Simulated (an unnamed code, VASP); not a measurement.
HfN in VASP and in the unnamed code

```xyz
12
Lattice="2.2508 -2.2508 0.0000 2.2508 0.0000 -2.2508 9.0031 9.0031 9.0031" Properties=species:S:1:pos:R:3 pbc="T T T"
Hf    6.7523    2.2508    4.5016
Hf    4.5016    2.2508    2.2508
Hf    9.0031    4.5016    4.5016
Hf    4.5016   -2.2508   -2.2508
Hf    9.0031    6.7523    6.7523
Hf    4.5016    0.0000    0.0000
N     6.7523    2.2508    2.2508
N     2.2508    2.2508    2.2508
N     6.7523    4.5016    4.5016
N    11.2539    6.7523    6.7523
N    11.2539    4.5016    4.5016
N     2.2508    0.0000    0.0000
```

Alike in both runs: task single point; functional PBEsol; k mesh 21 × 21 × 4; occupations gaussian, width 0.15 eV; no spin polarisation.

|  | VASP | unnamed code |
| --- | --- | --- |
| version | VASP 6.6.1 | unnamed code |
| potentials or method | VASP PAW PBE potentials, release 64 (Hf_pv, N) | scalar-relativistic, plane waves, PAW |
| plane-wave cutoff (eV) | 520 | 420 |
| valence electrons in the cell | 90 | 186 |

|  | VASP | unnamed code | unnamed code less VASP |
| --- | --- | --- | --- |
| gap on the k mesh at the Fermi level (eV) | none | none | - |
| pressure (GPa) | -2.2 | 0.0 | +2.17 |

VASP's potentials were made for PBE, not for PBEsol. A gap of «none» marks a metal or a gap that the smearing closes. VASP's potentials hold 90 valence electrons a cell and the unnamed code's 186, so a difference there can come from the potentials and not from the codes.

Neither program's run includes spin-orbit coupling.

Run times:

|  | VASP | unnamed code |
| --- | --- | --- |
| wall time | not given | 89 s |
| run on | 1 core | 2 threads |
| processor | AMD EPYC 9R45 (Zen 5) | Intel Xeon Platinum 8375C (Ice Lake) |
| launch command | `mpirun -np 1 vasp_std > vasp.out` | `dft run input.yaml --threads 2 --pin off --max-ram 5120MiB --backend cpu --events-out ev --progress --plain --runs-dir out` |

Each time is that of a single run on a shared host, so it is rough. A run may also have computed things that aren't shown. The unnamed code was a development build.
